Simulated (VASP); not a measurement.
Write the native input for VASP 6.6.1 that does the following.

| Quantity | Value |
| --- | --- |
| Task | single point |
| Functional | LDA |
| Potentials or basis | VASP PAW LDA potentials, release 64 (Al, Ga_d, N) |
| Cutoff | 520 eV |
| k mesh | 8 × 6 × 4 |
| Occupations | gaussian, width 0.05 eV |
| Spin | no spin polarisation |
| Dipole correction | no |
| Further INCAR settings | ALGO = Normal; EDIFF = 1e-07; NBANDS = 36 |

The structure of AlGaN2 lies in POSCAR:

```
AlGaN2
1.0
   -3.1152864669      0.0000000000      0.0000000000
    0.0000000000      0.0000000000     -4.3843302008
    0.0000000000     -6.2305729338      0.0000000000
Al Ga N
2 2 4
Direct
    0.5000000000      0.5000000000      0.2500000000
    0.5000000000      0.5000000000      0.7500000000
    1.0000000000      0.0000000000      0.5000000000
    1.0000000000      0.0000000000      0.0000000000
    0.5000000000      0.2599486746      0.5000000000
    0.5000000000      0.2599486746      0.0000000000
    0.0000000000      0.7400513254      0.2500000000
    0.0000000000      0.7400513254      0.7500000000
```

The input as run:

INCAR

```
SYSTEM = AlGaN2
PREC     = Accurate       ! precision mode
ENCUT    = 520            ! plane-wave cutoff, eV
EDIFF    = 1E-7           ! SCF threshold, eV
ISMEAR   = 0              ! smearing method
SIGMA    = 0.05           ! smearing width, eV
LREAL    = .FALSE.        ! projectors in reciprocal space
LASPH    = .TRUE.         ! aspherical terms in the spheres
NELM     = 60             ! most SCF steps
ALGO     = Normal         ! electronic algorithm
ISIF     = 2              ! what is computed and relaxed
LWAVE    = .FALSE.        ! write WAVECAR
LCHARG   = .FALSE.        ! write CHGCAR
GGA      = CA             ! functional
NBANDS   = 36             ! bands
```

KPOINTS

```
regular mesh
0
G
  8 6 4
  0 0 0
```

Potentials or basis: VASP PAW LDA potentials, release 64 (Al, Ga_d, N).

Command:

```sh
$ cat potpaw_LDA.64/Al/POTCAR potpaw_LDA.64/Ga_d/POTCAR potpaw_LDA.64/N/POTCAR > POTCAR
$ mpirun -np 1 vasp_std > vasp.out
```

Results of the run:

```
Pressure               : 0.9 GPa
Largest force          : 0.031 eV/Å
Band gap on the k mesh : 3.07 eV
```

Run time: 6.2 min on 1 thread of AMD EPYC 7R13 (shared host), peak memory 0.24 GiB.
